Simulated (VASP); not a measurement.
Set up this calculation in VASP 6.6.1, as the native input.

```
Task                   : single point
Functional             : PBE
Potentials or basis    : VASP PAW PBE potentials, release 64 (Al)
Cutoff                 : 500 eV
k mesh                 : 6 × 6 × 1
Occupations            : methfessel-paxton, width 0.1 eV
Spin                   : no spin polarisation
Dipole correction      : no
Further INCAR settings : ALGO = Normal; EDIFF = 1e-06; NBANDS = 16
```

The structure of Al lies in POSCAR:

```
Al
1.0
    2.8567110000      0.0000000000      0.0000000000
   -1.4283560000      2.4739850000      0.0000000000
    0.0000000000      0.0000000000     23.3299800000
Al
5
Direct
    0.0000000000      0.0000000000      0.3000430000
    0.3333330000      0.6666670000      0.4000220000
    0.6666670000      0.3333330000      0.5000000000
    0.0000000000      0.0000000000      0.5999780000
    0.3333330000      0.6666670000      0.6999570000
```

The input as run:

INCAR

```
SYSTEM = Al
ALGO = Normal
EDIFF = 1E-6
ENCUT = 500
GGA = PE
GGA_COMPAT = .FALSE.
ISIF = 2
ISMEAR = 1
LASPH = .TRUE.
LCHARG = .FALSE.
LREAL = .FALSE.
LWAVE = .FALSE.
NBANDS = 16
NELM = 120
PREC = Accurate
SIGMA = 0.1
```

KPOINTS

```
k-points
0
G
  6 6 1
  0 0 0
```

Potentials or basis: VASP PAW PBE potentials, release 64 (Al).

The run is started by

```sh
$ cat potpaw_PBE.64/Al/POTCAR > POTCAR
$ mpirun -np 1 vasp_std > vasp.out
```

It gave:

```
Largest force          : 0.134 eV/Å
Band gap on the k mesh : zero (an odd number of electrons rules out a gap without spin polarisation)
```

Caveat: the k points lie up to 0.42 Å⁻¹ apart, too coarse for converged energies and pressures of a metal; there is no dipole correction, which matters where the two faces differ.

Wall time 37 s on 1 thread of Intel Xeon 8481C, on a shared host, peak memory 0.28 GiB.
